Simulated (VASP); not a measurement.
Crystal: NbAs.

```
Nb As
1.0
    -1.72585    1.72585    5.84000
     1.72585   -1.72585    5.84000
     1.72585    1.72585   -5.84000
Nb As
2 2
Direct
  0.50000 0.00000 0.50000
  0.75000 0.75000 0.00000
  0.91600 0.41600 0.50000
  0.16600 0.16600 0.00000
```

Base run:

```yaml
Program: VASP 6.6.1
Functional: PBEsol
Potentials_or_basis: VASP PAW PBE potentials, release 64 (Nb_sv, As)
Cutoff: 520 eV
k_mesh: 11 × 11 × 11
Occupations: fermi-dirac, width 0.05 eV
Spin: no spin polarisation
```

Its results: band gap on the k mesh 0.02 eV (least direct gap 0.07 eV); pressure -2.2 GPa; largest force 0.290 eV/Å.

Q: The run is repeated on the same cell with these changes: hubbard terms from none to Nb d U = 6.0 eV. What comes out?

A: Band gap on the k mesh zero (bands 18 and 19 overlap by 0.02 eV); pressure 5.6 GPa; largest force 0.307 eV/Å.

Caveats: the PAW data sets were made with another functional, which shifts forces and pressure a little; the smearing spreads over this small gap (at least some runs); the cell stands under pressure (at least some runs); U without spin polarisation on a metal has little footing (at least some runs); the U is typed as a test and isn't derived for this compound (at least some runs).

A k mesh can miss the band edges.

Wall times with 4 atoms in the input: PBEsol single point, 3.2 min on one MPI rank of Intel Xeon 6975P-C (Granite Rapids); PBEsol+U single point, 8.7 min on one MPI rank of Intel Xeon Platinum 8488C (Sapphire Rapids). Launch command: `mpirun -np 1 vasp_std > vasp.out`. Each time covers all that its run computed. The hosts were shared, so the times are rough.
